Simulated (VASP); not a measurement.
# SiO2 in VASP: notebook, part 2 of 2

VASP 6.6.1. The steps go on from the part before.

## (3) Single point, r2SCAN (strain along [111] +1.3%)

Input file POSCAR:

```
SiO2
1.0
    0.0194718544      2.2836409658      2.2836409658
    2.2836409658      0.0194718544      2.2836409658
    2.2836409658      2.2836409658      0.0194718544
Si O
1 2
Direct
    0.0000000000      0.0000000000      0.0000000000
    0.2503658963      0.2503658963      0.2503658963
    0.7496341037      0.7496341037      0.7496341037
```

Input file INCAR.step1:

```
  ALGO = Normal
  EDIFF = 1E-4
  ENCUT = 520
  GGA = PE
  ISMEAR = 0
  LASPH = T
  LCHARG = F
  LREAL = F
  LWAVE = T
  NBANDS = 15
  NELM = 60
  PREC = Accurate
  SIGMA = 0.01
```

Input file INCAR.step2:

```
  ALGO = Normal
  EDIFF = 1E-6
  ENCUT = 520
  ISIF = 2
  ISMEAR = 0
  ISTART = 1
  LASPH = T
  LCHARG = F
  LMIXTAU = T
  LREAL = F
  LWAVE = F
  METAGGA = R2SCAN
  NBANDS = 15
  NELM = 60
  PREC = Accurate
  SIGMA = 0.01
```

Input file KPOINTS:

```
k-points
0
Gamma
  10 10 10
```

Potentials or basis: VASP PAW PBE potentials, release 64 (Si, O).

Launch:

```
$ cat potpaw_PBE.64/Si/POTCAR potpaw_PBE.64/O/POTCAR > POTCAR
$ cp INCAR.step1 INCAR
$ mpirun -np 1 vasp_std > vasp.out
$ cp INCAR.step2 INCAR
$ mpirun -np 1 vasp_std > vasp.out
```

OUTCAR:

```text
EDIFF = 1E-6
   ENCUT = 520
   ISIF = 2
   ISMEAR = 0
   ISTART = 1
   LASPH = T
   LREAL = F
   METAGGA = R2SCAN
   NELM = 60
   PREC = Accurate

 ion  position               nearest neighbor table
   1  0.000  0.000  0.000-   2 1.96   2 1.96   2 1.96   3 1.96   3 1.96   3 1.96   3 1.99   2 1.99

   2  0.250  0.250  0.250-   1 1.96   1 1.96   1 1.96   1 1.99
   3  0.750  0.750  0.750-   1 1.96   1 1.96   1 1.96   1 1.99

  LATTYP: Found a trigonal (rhomboedric) cell.
 ALAT       =     3.2296147254
 COS(alpha) =     0.5085081853

  Lattice vectors:

 A1 = (   0.0194718544,   2.2836409658,   2.2836409658)
 A2 = (   2.2836409658,   0.0194718544,   2.2836409658)
 A3 = (   2.2836409658,   2.2836409658,   0.0194718544)

Analysis of symmetry for initial positions (statically):
=====================================================================
 Subroutine PRICEL returns:
 Original cell was already a primitive cell.

 Routine SETGRP: Setting up the symmetry group for a
 trigonal (rhombohedral) supercell.

 Subroutine GETGRP returns: Found 12 space group operations
 (whereof 12 operations were pure point group operations)
 out of a pool of 12 trial point group operations.

The static configuration has the point symmetry D_3d.

Analysis of symmetry for dynamics (positions and initial velocities):
=====================================================================
 Subroutine PRICEL returns:
 Original cell was already a primitive cell.

 Routine SETGRP: Setting up the symmetry group for a
 trigonal (rhombohedral) supercell.

 Subroutine GETGRP returns: Found 12 space group operations
 (whereof 12 operations were pure point group operations)
 out of a pool of 12 trial point group operations.

The dynamic configuration has the point symmetry D_3d.

 Subroutine INISYM returns: Found 12 space group operations
 (whereof 12 operations are pure point group operations),
 and found     1 'primitive' translations

----------------------------------------------------------------------------------------

                                     Primitive cell

  volume of cell :      23.5138

  direct lattice vectors                    reciprocal lattice vectors
     0.019471854  2.283640966  2.283640966    -0.221769044  0.219894079  0.219894079
     2.283640966  0.019471854  2.283640966     0.219894079 -0.221769044  0.219894079
     2.283640966  2.283640966  0.019471854     0.219894079  0.219894079 -0.221769044

  length of vectors
     3.229614725  3.229614725  3.229614725     0.381953297  0.381953297  0.381953297

  position of ions in fractional coordinates (direct lattice)
     0.000000000  0.000000000  0.000000000
     0.250365896  0.250365896  0.250365896
     0.749634104  0.749634104  0.749634104

  ion indices of the primitive-cell ions
   primitive index   ion index
                 1           1
                 2           2
                 3           3

----------------------------------------------------------------------------------------

 KPOINTS: k-points

Automatic generation of k-mesh.
 Grid dimensions read from file:
 generate k-points for:   10   10   10

[... 46 lines left out ...]
   number of dos      NEDOS =    301   number of ions     NIONS =      3
   total plane-waves  NPLWV =  13824
   dimension x,y,z NGX =    24 NGY =   24 NGZ =   24
   dimension x,y,z NGXF=    48 NGYF=   48 NGZF=   48
   ions per type =               1   2
   NGX,Y,Z   is equivalent  to a cutoff of  12.35, 12.35, 12.35 a.u.
   NGXF,Y,Z  is equivalent  to a cutoff of  24.71, 24.71, 24.71 a.u.
 SYSTEM =  unknown system
   PREC   = accura    normal or accurate (medium, high low for compatibility)
   ISTART =      1    job   : 0-new  1-cont  2-samecut
   ICHARG =      0    charge: 1-file 2-atom 10-const
   ISPIN  =      1    spin polarized calculation?
   LNONCOLLINEAR =      F non collinear calculations
   LSORBIT =      F    spin-orbit coupling
   LASPH  =      T    aspherical Exc in radial PAW
   ENCUT  =  520.0 eV  38.22 Ry    6.18 a.u.   6.00  6.00  6.00*2*pi/ulx,y,z
   NELM   =     60;   NELMIN=  2; NELMDL=  0     # of ELM steps
   EDIFF  = 0.1E-05   stopping-criterion for ELM
   LREAL  =      F    real-space projection
   EDIFFG = 0.1E-04   stopping-criterion for IOM
   NSW    =      0    number of steps for IOM
   IBRION =     -1    ionic relax: 0-MD 1-quasi-New 2-CG
   NFREE  =      0    steps in history (QN), initial steepest desc. (CG)
   ISIF   =      2    stress and relaxation
   ISYM   =      2    0-nonsym 1-usesym 2-fastsym
   POTIM  = 0.5000    time-step for ionic-motion
   TEBEG  =    0.0;   TEEND  =   0.0 temperature during run
   PSTRESS=    0.0 pullay stress
   NELECT =      16.0000    total number of electrons
   NUPDOWN=      -1.0000    fix difference up-down
   EMIN   =  10.00;   EMAX   =-10.00  energy-range for DOS
   EFERMI =   0.00;   METHOD = LEGACY
   ISMEAR =     0;   SIGMA  =   0.01  broadening in eV -4-tet -1-fermi 0-gaus
   EFERMI_NEDOS =   21; number of points for ismear=-14 and -15
   IALGO  =     38    algorithm
   IMIX   =      4    mixing-type and parameters
     AMIX     =   0.40;   BMIX     =  1.00
     AMIX_MAG =   1.60;   BMIX_MAG =  1.00
  volume/ion in A,a.u.               =       7.84        52.89
  Fermi-wavevector in a.u.,A,eV,Ry     =   1.439927  2.721067 28.210176  2.073389
  Thomas-Fermi vector in A             =   2.558728
   LORBIT       =      0    0 simple, 1 ext, 2 COOP (PROOUT), +10 PAW based schemes
   METAGGA = R2SCAN    functional components
   LHFCALC =     F    Hartree Fock is set to
   AEXX    =    0.0000 exact exchange contribution
   IVDW    =     0    specifies the selected vdW correction
   LEPSILON=     F    determine dielectric tensor
   LRPA    =     F    only Hartree local field effects (RPA)
 non-spin polarized calculation
 Gauss-broadening in eV      SIGMA  =   0.01
  energy-cutoff  :      520.00
  volume of cell :       23.51
 maximum number of plane-waves:       643
   NGX = 13   NGY = 13   NGZ = 13

 number of electron      16.0000014 magnetization

 Free energy of the ion-electron system (eV)
  ---------------------------------------------------
  ext. energy  EPLUGINS =         0.00000000
  ---------------------------------------------------
  free energy    TOTEN  =       -25.77987351 eV

  energy without entropy =      -25.77987351  energy(sigma->0) =      -25.77987351

 E-fermi :   9.3116     XC(G=0): -13.0218

 val. band max:        9.1900995637   @ k =   0.5000   0.5000  -0.0000
 cond. band min:      11.8549950648   @ k =   0.5000   0.5000  -0.0000
 fundamental gap:      2.6648955011
 Fermi energy:         9.3116269909

 k-point     1 :       0.0000    0.0000    0.0000
  band No.  band energies     occupation
      1     -14.7313      2.00000
      2      -7.9491      2.00000
      3       3.1982      2.00000
      4       3.2584      2.00000
      5       3.2584      2.00000
      6       6.7977      2.00000
      7       6.7977      2.00000
      8       6.9800      2.00000
      9      11.9301      0.00000
     10      15.5993      0.00000
     11      15.9746      0.00000
     12      15.9746      0.00000
     13      22.6532      0.00000
     14      22.6532      0.00000
[... 401 lines left out ...]
      2      -9.6649      2.00000
      3      -0.6584      2.00000
      4       1.3316      2.00000
      5       1.3621      2.00000
      6       7.4910      2.00000
      7       7.7570      2.00000
      8       7.8092      2.00000
      9      12.7205      0.00000
     10      17.1304      0.00000
     11      21.1849      0.00000
     12      21.2753      0.00000
     13      22.4408      0.00000
     14      25.8836      0.00000
     15      29.7285      0.00000

 [... further k-points ...]

------------------------ aborting loop because EDIFF is reached ----------------------------------------

  FORCE on cell =-STRESS in cart. coord.  units (eV):
  Direction    XX          YY          ZZ          XY          YZ          ZX
  --------------------------------------------------------------------------------------
  -------------------------------------------------------------------------------------
  Total       -0.4744983     -0.4744983     -0.4744983      0.1639531      0.1639531      0.1639531
  in kB      -32.3312169    -32.3312169    -32.3312169     11.1713869     11.1713869     11.1713869
  external PRESSURE =     -32.3312169 kB  Pullay stress =       0.0000000 kB

 VOLUME and BASIS-vectors are now :
 -----------------------------------------------------------------------------
  energy-cutoff  :      520.00
  volume of cell :       23.51
      direct lattice vectors                 reciprocal lattice vectors
     0.019471854  2.283640966  2.283640966    -0.221769044  0.219894079  0.219894079
     2.283640966  0.019471854  2.283640966     0.219894079 -0.221769044  0.219894079
     2.283640966  2.283640966  0.019471854     0.219894079  0.219894079 -0.221769044

 POSITION                                       TOTAL-FORCE (eV/Angst)
 -----------------------------------------------------------------------------------
      0.00000      0.00000      0.00000         0.000000     -0.000000     -0.000000
      1.14837      1.14837      1.14837        -0.000940     -0.000940     -0.000940
      3.43839      3.43839      3.43839         0.000940      0.000940      0.000940
 -----------------------------------------------------------------------------------
    total drift:                               -0.000000     -0.000000     -0.000000

  FREE ENERGIE OF THE ION-ELECTRON SYSTEM (eV)
  ---------------------------------------------------
  free  energy   TOTEN  =       -25.7798735062 eV

  energy  without entropy=      -25.7798735062  energy(sigma->0) =      -25.77987351
```

It took 72 s on 1 thread of Intel Xeon Platinum 8488C (Sapphire Rapids), shared host; peak memory 0.16 GiB.

What came out:

```
Free energy            : -25.7799 eV
Pressure               : -3.2 GPa
Band gap on the k mesh : 2.66 eV
```

Stress tensor (GPa, compression positive):
```
-3.23  1.12  1.12
 1.12 -3.23  1.12
 1.12  1.12 -3.23
```

Levels at points of the mesh, in eV from the valence-band top:
```
           k point  band 5  band 6  band 7  band 8  band 9  band 10  band 11  band 12
(0.00, 0.00, 0.00)   -5.93   -2.39   -2.39   -2.21    2.74     6.41     6.78     6.78
(0.50, 0.00, 0.00)   -5.33   -5.18   -4.60   -4.55    6.75    10.53    10.77    11.15
(0.50, 0.50, 0.00)   -8.27   -1.08   -0.98    0.00    2.66     8.99    11.99    13.70
(0.50, 0.50, 0.50)   -5.29   -5.17   -4.60   -4.60    6.62    10.38    10.94    10.94
```

Caveat: the cell differs from its parent crystal (strain along [111] +1.3%); the cell stands under tension; the structure was generated, so it needn't be the stable form of SiO2; the PAW data sets were made with another functional, which shifts forces and pressure a little.

## (4) Single point, HSE06 (strain +3.8%)

Input file POSCAR:

```
SiO2
1.0
    0.0000000000      2.3493018701      2.3493018701
    2.3493018701      0.0000000000      2.3493018701
    2.3493018701      2.3493018701      0.0000000000
Si O
1 2
Direct
    0.0000000000      0.0000000000      0.0000000000
    0.2500000000      0.2500000000      0.2500000000
    0.7500000000      0.7500000000      0.7500000000
```

Input file INCAR.step1:

```
SYSTEM = SiO2
PREC = Accurate
ENCUT = 520
EDIFF = 1E-5
ISMEAR = 0
SIGMA = 0.01
LREAL = .False.
LASPH = .True.
NELM = 100
ALGO = Normal
ISIF = 2
LWAVE = .True.
LCHARG = .False.
NBANDS = 15
GGA = PE
```

Input file INCAR.step2:

```
SYSTEM = SiO2
PREC = Accurate
ENCUT = 520
EDIFF = 1E-7
ISMEAR = 0
SIGMA = 0.01
LREAL = .False.
LASPH = .True.
NELM = 100
ALGO = Normal
ISIF = 2
LWAVE = .False.
LCHARG = .False.
GGA = PE
LHFCALC = .True.
HFSCREEN = 0.2079
PRECFOCK = Normal
NBANDS = 15
ISTART = 1
```

Input file KPOINTS:

```
regular mesh
0
Gamma
  6 6 6
  0 0 0
```

Potentials or basis: VASP PAW PBE potentials, release 64 (Si, O).

Launch:

```
$ cat potpaw_PBE.64/Si/POTCAR potpaw_PBE.64/O/POTCAR > POTCAR
$ cp INCAR.step1 INCAR
$ mpirun -np 1 vasp_std > vasp.out
$ cp INCAR.step2 INCAR
$ mpirun -np 1 vasp_std > vasp.out
```

OUTCAR:

```text
SYSTEM = SiO2
   PREC = Accurate
   ENCUT = 520
   EDIFF = 1E-7
   ISMEAR = 0
   LREAL = .False.
   LASPH = .True.
   NELM = 100
   ISIF = 2
   GGA = PE
   LHFCALC = .True.
   HFSCREEN = 0.2079
   PRECFOCK = Normal
   ISTART = 1

 ion  position               nearest neighbor table
   1  0.000  0.000  0.000-   2 2.03   3 2.03   3 2.03   3 2.03   3 2.03   2 2.03   2 2.03   2 2.03

   2  0.250  0.250  0.250-   1 2.03   1 2.03   1 2.03   1 2.03
   3  0.750  0.750  0.750-   1 2.03   1 2.03   1 2.03   1 2.03

  LATTYP: Found a face centered cubic cell.
 ALAT       =     4.6986037402

  Lattice vectors:

 A1 = (   0.0000000000,   2.3493018701,   2.3493018701)
 A2 = (   2.3493018701,   0.0000000000,   2.3493018701)
 A3 = (   2.3493018701,   2.3493018701,   0.0000000000)

Analysis of symmetry for initial positions (statically):
=====================================================================
 Subroutine PRICEL returns:
 Original cell was already a primitive cell.

 Routine SETGRP: Setting up the symmetry group for a
 face centered cubic supercell.

[... 182 lines left out ...]
      6       4.7638      2.00000
      7       4.7638      2.00000
      8       4.7638      2.00000
      9       9.0864      0.00000
     10      14.2580      0.00000
     11      14.2580      0.00000
     12      14.2580      0.00000
     13      21.0813      0.00000
     14      21.0813      0.00000
[... 257 lines left out ...]
      2     -12.8156      2.00000
      3      -3.8505      2.00000
      4      -1.5332      2.00000
      5       0.6567      2.00000
      6       3.9388      2.00000
      7       6.1867      2.00000
      8       6.7534      2.00000
      9      11.8356      0.00000
     10      17.2310      0.00000
     11      17.5970      0.00000
     12      19.4536      0.00000
     13      20.7651      0.00000
     14      24.7254      0.00000
     15      26.5871      0.00000

------------------------ aborting loop because EDIFF is reached ----------------------------------------

  FORCE on cell =-STRESS in cart. coord.  units (eV):
  Direction    XX          YY          ZZ          XY          YZ          ZX
  --------------------------------------------------------------------------------------
  -------------------------------------------------------------------------------------
  Total       -4.9367781     -4.9367781     -4.9367781      0.0000000     -0.0000000      0.0000000
  in kB     -305.0055326   -305.0055326   -305.0055326      0.0000000     -0.0000000      0.0000000
  external PRESSURE =    -305.0055326 kB  Pullay stress =       0.0000000 kB

 VOLUME and BASIS-vectors are now :
 -----------------------------------------------------------------------------
  energy-cutoff  :      520.00
  volume of cell :       25.93
      direct lattice vectors                 reciprocal lattice vectors
     0.000000000  2.349301870  2.349301870    -0.212829184  0.212829184  0.212829184
     2.349301870  0.000000000  2.349301870     0.212829184 -0.212829184  0.212829184
     2.349301870  2.349301870  0.000000000     0.212829184  0.212829184 -0.212829184

 POSITION                                       TOTAL-FORCE (eV/Angst)
 -----------------------------------------------------------------------------------
      0.00000      0.00000      0.00000         0.000000      0.000000      0.000000
      1.17465      1.17465      1.17465        -0.000000     -0.000000      0.000000
      3.52395      3.52395      3.52395        -0.000000     -0.000000     -0.000000
 -----------------------------------------------------------------------------------
    total drift:                                0.000001      0.000001      0.000001

  FREE ENERGIE OF THE ION-ELECTRON SYSTEM (eV)
  ---------------------------------------------------
  free  energy   TOTEN  =       -24.7089206889 eV

  energy  without entropy=      -24.7089206889  energy(sigma->0) =      -24.70892069
```

OUTCAR.step1:

```text
SYSTEM = SiO2
   PREC = Accurate
   ENCUT = 520
   EDIFF = 1E-5
   ISMEAR = 0
   LREAL = .False.
   LASPH = .True.
   NELM = 100
[... 502 lines left out ...]
      0.00000      0.00000      0.00000        -0.000000     -0.000000      0.000000
      1.17465      1.17465      1.17465         0.000000      0.000000      0.000000
      3.52395      3.52395      3.52395        -0.000000     -0.000000     -0.000000
 -----------------------------------------------------------------------------------
    total drift:                                0.000000      0.000000      0.000000

  FREE ENERGIE OF THE ION-ELECTRON SYSTEM (eV)
  ---------------------------------------------------
  free  energy   TOTEN  =       -19.8273951029 eV

  energy  without entropy=      -19.8273951029  energy(sigma->0) =      -19.82739510
```

OSZICAR.step1:

```text
N       E                     dE             d eps       ncg     rms          rms(c)
DAV:   1     0.456066780393E+02    0.45607E+02   -0.87856E+03   512   0.993E+02
DAV:   2    -0.206240215553E+02   -0.66231E+02   -0.59692E+02   635   0.210E+02
DAV:   3    -0.224327940280E+02   -0.18088E+01   -0.18036E+01   564   0.331E+01
DAV:   4    -0.224395242260E+02   -0.67302E-02   -0.67298E-02   627   0.238E+00
DAV:   5    -0.224395638665E+02   -0.39641E-04   -0.39640E-04   543   0.175E-01    0.102E+01
DAV:   6    -0.198275964388E+02    0.26120E+01   -0.53416E+00   487   0.211E+01    0.358E+00
DAV:   7    -0.198301497068E+02   -0.25533E-02   -0.24802E-01   550   0.410E+00    0.167E+00
DAV:   8    -0.198255640618E+02    0.45856E-02   -0.23422E-02   487   0.153E+00    0.456E-01
DAV:   9    -0.198270862426E+02   -0.15222E-02   -0.24135E-03   536   0.461E-01    0.180E-01
DAV:  10    -0.198273977240E+02   -0.31148E-03   -0.62453E-04   501   0.186E-01    0.226E-02
DAV:  11    -0.198273951029E+02    0.26211E-05   -0.17747E-05   507   0.372E-02
   1 F= -.19827395E+02 E0= -.19827395E+02  d E =-.399013E-11
```

Wall time 16 min (1 thread of Intel Xeon Platinum 8488C (Sapphire Rapids), shared host); peak memory 0.25 GiB.

Results:

- Free energy: -24.7089 eV
- Pressure: -30.5 GPa
- Band gap on the k mesh: 2.15 eV (least direct gap 3.32 eV)

Levels at points of the mesh, in eV from the valence-band top:
| k point | band 4 | band 5 | band 6 | band 7 | band 8 | band 9 | band 10 | band 11 | band 12 | band 13 |
| --- | --- | --- | --- | --- | --- | --- | --- | --- | --- | --- |
| (0.00, 0.00, 0.00) | -5.43 | -5.43 | -2.18 | -2.18 | -2.18 | 2.15 | 7.32 | 7.32 | 7.32 | 14.14 |
| (0.50, 0.00, 0.00) | -5.00 | -5.00 | -4.98 | -4.16 | -4.16 | 6.64 | 10.90 | 11.12 | 11.12 | 15.39 |
| (0.50, 0.50, 0.00) | -7.78 | -7.78 | -0.91 | -0.91 | 0.00 | 3.32 | 8.80 | 12.47 | 13.62 | 13.62 |

Caveat: the cell differs from its parent crystal (strain +3.8%); the cell stands under tension; the structure was generated, so it needn't be the stable form of SiO2; the PAW data sets were made with another functional, which shifts forces and pressure a little. A k mesh can miss the band edges.

## (5) Overview

```csv
level,cell,k mesh,smearing,grid for exact exchange (PRECFOCK),share of exact exchange,screening parameter,gap on the mesh (eV),pressure (GPa)
PBE,"a = 3.230 Å, angles 59.4°, 3 atoms, strain along [111] +1.3%",10 × 10 × 10,fermi-dirac 0.02 eV,-,-,-,2.05,6.5
r2SCAN,"a = 3.230 Å, angles 59.4°, 3 atoms, strain along [111] +1.3%",10 × 10 × 10,gaussian 0.01 eV,-,-,-,2.66,-3.2
HSE06,"a = 3.322 Å, angles 60.0°, 3 atoms, strain +3.8%",6 × 6 × 6,gaussian 0.01 eV,Normal,0.25,0.2079 1/Å,2.15,-30.5
```

Alike in all rows: task single point; potentials or basis VASP PAW PBE potentials, release 64 (Si, O); no spin polarisation; cutoff (eV) 520.

Caveats: the structure was generated, so it needn't be the stable form of SiO2; the cell stands under tension (at least some runs); the PAW data sets were made with another functional, which shifts forces and pressure a little (at least some runs); the cell stands under pressure (at least some runs).

Total energies depend on the potentials used, so only differences within one code and one set of settings carry meaning.
